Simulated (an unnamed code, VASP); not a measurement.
Two plane-wave programs on TaN

```
Ta N
1.0
     5.19100    0.00000    0.00000
    -2.59550    4.49554    0.00000
     0.00000    0.00000    2.90800
Ta N
3 3
Direct
  0.00000 0.00000 0.00000
  0.33333 0.66667 0.50000
  0.66667 0.33333 0.50000
  0.50000 0.00000 0.00000
  0.50000 0.50000 0.00000
  0.00000 0.50000 0.00000
```

Alike in both runs: task single point; functional PBE; k mesh 6 × 6 × 10; occupations gaussian, width 0.05 eV; no spin polarisation.

|  | VASP | unnamed code |
| --- | --- | --- |
| version | VASP 6.6.1 | unnamed code |
| potentials or method | VASP PAW PBE potentials, release 64 (Ta_sv_GW, N) | scalar-relativistic, plane waves, PAW |
| plane-wave cutoff (eV) | 700 | 500 |
| valence electrons in the cell | 54 | 54 |

The unnamed code gave:

| Item | Value |
| --- | --- |
| gap on the k mesh at the Fermi level (eV) | none |
| pressure (GPa) | 9.6 |
| traceless stress, the component that is largest in VASP (GPa) | 1.09 |

**Question.** Which values does VASP return?

**Answer.** gap on the k mesh at the Fermi level (eV): none; pressure (GPa): 9.7; traceless stress, the component that is largest in VASP (GPa): 1.22.

A gap of «none» marks a metal or a gap that the smearing closes.

Spin-orbit coupling is off throughout.

Cost of the runs:

|  | VASP | unnamed code |
| --- | --- | --- |
| wall time | not given | 67 s |
| run on | 1 core | 2 threads |
| processor | Intel Xeon 6975P-C (Granite Rapids) | Arm Neoverse N1 |
| launch command | `mpirun -np 1 vasp_std > vasp.out` | `dft run input.yaml --threads 2 --pin off --max-ram 4096MiB --backend cpu --events-out ev --progress --plain --runs-dir out` |

Each time is that of a single run on a host shared with other jobs, which can slow it. A run may also have computed things that aren't shown. The unnamed code was a development build. These times show the scale of the cost.
